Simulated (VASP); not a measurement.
A run of VASP 6.6.1 is set up as follows.

File INCAR:

```
PREC = Accurate ; ENCUT = 600
EDIFF = 1E-6 ; ISMEAR = 0
SIGMA = 0.1 ; LREAL = False
LASPH = True ; NELM = 120
ALGO = Normal ; ISIF = 2
LWAVE = False ; LCHARG = False
NBANDS = 14 ; GGA_COMPAT = False
```

KPOINTS

```
Automatic mesh
0
Gamma
  9 9 20
```

The input POSCAR:

```
AlNi
1.0
    3.9621883179      0.0000004638     -0.0025231480
   -1.9810937572      3.4313559698      0.0025231479
   -1.9821493832      1.1443944800      1.6461134434
Al Ni
1 1
Direct
    0.5000000000      0.5000000000      0.5000000000
    0.0000000000      0.0000000000      0.0000000000
```

Potentials or basis: VASP PAW LDA potentials, release 64 (Al, Ni).

The run is started by

```bash
$ cat potpaw_LDA.64/Al/POTCAR potpaw_LDA.64/Ni/POTCAR > POTCAR
$ mpirun -np 1 vasp_std > vasp.out
```

**Question.** What does it give for the pressure?

**Answer.** 3.5 GPa.

**Question.** Predict the band gap on the k mesh.

**Answer.** Zero (an odd number of electrons rules out a gap without spin polarisation).

Stress tensor (GPa, compression positive):
```
 5.05 -0.02 -0.03
-0.02  5.02  0.02
-0.03  0.02  0.38
```

Caveat: the cell stands under pressure. Spin polarisation is off, so any magnetic state and its effect on volume and gap are missing.

Timing: the LDA single point behind this (2 atoms in its input) took 3.4 min of wall time on one MPI rank of Intel Xeon 8481C. The host was shared with other jobs.
